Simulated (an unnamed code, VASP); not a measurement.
# MgGe5N in VASP and in the unnamed code

```
Mg Ge N
1.0
     3.79449    0.00000    0.00000
    -1.89725    3.28613    0.00000
     0.00000    0.00000   10.33346
Mg Ge N
1 5 1
Direct
  0.00000 0.00000 0.00000
  0.33333 0.66667 0.79617
  0.33333 0.66667 0.20383
  0.66667 0.33333 0.33590
  0.66667 0.33333 0.66410
  0.00000 0.00000 0.50000
  0.33333 0.66667 0.00000
```

Alike in both runs: functional PBE; k mesh 5 × 5 × 2; occupations gaussian, width 0.2 eV; no spin polarisation.

The unnamed code relaxed the structure, and its values are those at the end. VASP's run is a single point on that final structure, the one shown.

|  | VASP | unnamed code |
| --- | --- | --- |
| version | VASP 6.6.1 | unnamed code |
| potentials or method | VASP PAW PBE potentials, release 64 (Mg, Ge_d, N) | scalar-relativistic, plane waves, PAW |
| plane-wave cutoff (eV) | 520 | 420 |
| valence electrons in the cell | 77 | 85 |

VASP gave:

```
gap on the k mesh at the Fermi level (eV) : none
pressure (GPa)                            : 0.1
rms of the force components (eV/Å)        : 0.011
```

Problem. What did the unnamed code give for the same quantities?

Solution. gap on the k mesh at the Fermi level (eV): none; pressure (GPa): 0.2; rms of the force components (eV/Å): 0.013.

A gap of «none» marks a metal or a gap that the smearing closes. With one functional, cell and mesh, what is left measures potentials, basis and numerics. VASP's potentials hold 77 valence electrons a cell and the unnamed code's 85, so a difference there can come from the potentials and not from the codes.

The k mesh is coarse, so the values compare programs but aren't converged.

Cost of the runs:

|  | VASP | unnamed code |
| --- | --- | --- |
| wall time | not given | 46 s |
| run on | 1 core | 1 thread |
| processor | Intel Xeon 8259CL | Arm Neoverse V1 |
| launch command | `mpirun -np 1 vasp_std > vasp.out` | `dft run input.yaml --threads 1 --pin off --max-ram 2560MiB --backend cpu --events-out ev --progress --plain --runs-dir out` |

Each time is that of a single run on a host shared with other jobs, which can slow it. The unnamed code's time covers its whole relaxation, of 6 steps. The unnamed code was a development build.
